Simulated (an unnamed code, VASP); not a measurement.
AlGa3N4 in VASP and in the unnamed code

File INCAR:

```
SYSTEM = AlGa3N4
PREC = Accurate ; ENCUT = 520
EDIFF = 1E-6 ; ISMEAR = 0
SIGMA = 0.05 ; LREAL = .False.
LASPH = .True. ; NELM = 100
ALGO = Normal ; ISIF = 2
LWAVE = .False. ; LCHARG = .False.
NBANDS = 41
```

File KPOINTS:

```
Automatic mesh
0
Gamma
  6 6 6
  0 0 0
```

POSCAR

```
AlGa3N4
1.0
    4.5510656502     -0.2021709988     -0.2021709988
   -0.2021709988      4.5510656502     -0.2021709988
   -0.2021709988     -0.2021709988      4.5510656502
Al Ga N
1 3 4
Direct
    0.0000000000      0.0000000000      0.0000000000
    0.5000000000      0.5000000000      0.0000000000
    0.5000000000      0.0000000000      0.5000000000
    0.0000000000      0.5000000000      0.5000000000
    0.7548078379      0.7548078379      0.2451921621
    0.7548078379      0.2451921621      0.7548078379
    0.2451921621      0.7548078379      0.7548078379
    0.2451921621      0.2451921621      0.2451921621
```

Input for the unnamed code:

```yaml
crystal:
  lattice:
    - [4.5510656502, -0.2021709988, -0.2021709988]
    - [-0.2021709988, 4.5510656502, -0.2021709988]
    - [-0.2021709988, -0.2021709988, 4.5510656502]
  atoms:
    - { symbol: Al, position: [0.0, 0.0, 0.0] }
    - { symbol: Ga, position: [0.5, 0.5, 0.0] }
    - { symbol: Ga, position: [0.5, 0.0, 0.5] }
    - { symbol: Ga, position: [0.0, 0.5, 0.5] }
    - { symbol: "N", position: [0.7548078379, 0.7548078379, 0.2451921621] }
    - { symbol: "N", position: [0.7548078379, 0.2451921621, 0.7548078379] }
    - { symbol: "N", position: [0.2451921621, 0.7548078379, 0.7548078379] }
    - { symbol: "N", position: [0.2451921621, 0.2451921621, 0.2451921621] }
basis:
  ecutwfc: 520.0
kpoints:
  mp_grid: { grid: [6, 6, 6] }
hamiltonian:
  xc: lda
  pseudopotentials: { kind: paw, paw: { folder: soft_1 } }
scf:
  occupations: { method: gaussian, width: 0.05 }
output:
  forces: true
  stress: true
  eigenvalues: true
```

Alike in both runs: task single point; functional LDA; k mesh 6 × 6 × 6; occupations gaussian, width 0.05 eV; no spin polarisation.

|  | VASP | unnamed code |
| --- | --- | --- |
| version | VASP 6.6.1 | unnamed code |
| potentials or method | VASP PAW LDA potentials, release 64 (Al, Ga_d, N), cutoff 520 eV | scalar-relativistic, plane waves, PAW |
| valence electrons in the cell | 62 | 62 |

The unnamed code gave:

```
gap on the k mesh at the Fermi level (eV)                     : 1.52
least direct gap on the mesh (eV)                             : 1.52
pressure (GPa)                                                : -8.4
traceless stress, the component that is largest in VASP (GPa) : 17.31
rms of the force components (eV/Å)                            : 1.010
```

**Question.** Which values does VASP return?

**Answer.** gap on the k mesh at the Fermi level (eV): 1.52; least direct gap on the mesh (eV): 1.52; pressure (GPa): -7.6; traceless stress, the component that is largest in VASP (GPa): 17.58; rms of the force components (eV/Å): 1.045.

LDA's correlation is that of Perdew and Zunger in VASP and of Perdew and Wang (1992) in the unnamed code. Atom by atom the forces differ by 0.036 eV/Å (rms over components).

Cost of the runs:

- unnamed code: 7.3 s of wall time on 2 threads of an Arm Neoverse V2, started by `dft run input.yaml --threads 2 --pin off --max-ram 4096MiB --backend cpu --events-out ev --progress --plain --runs-dir out`.

Each run was timed once on a host shared with other jobs, which can slow it. A run may also have computed things that aren't shown. The unnamed code was a development build.
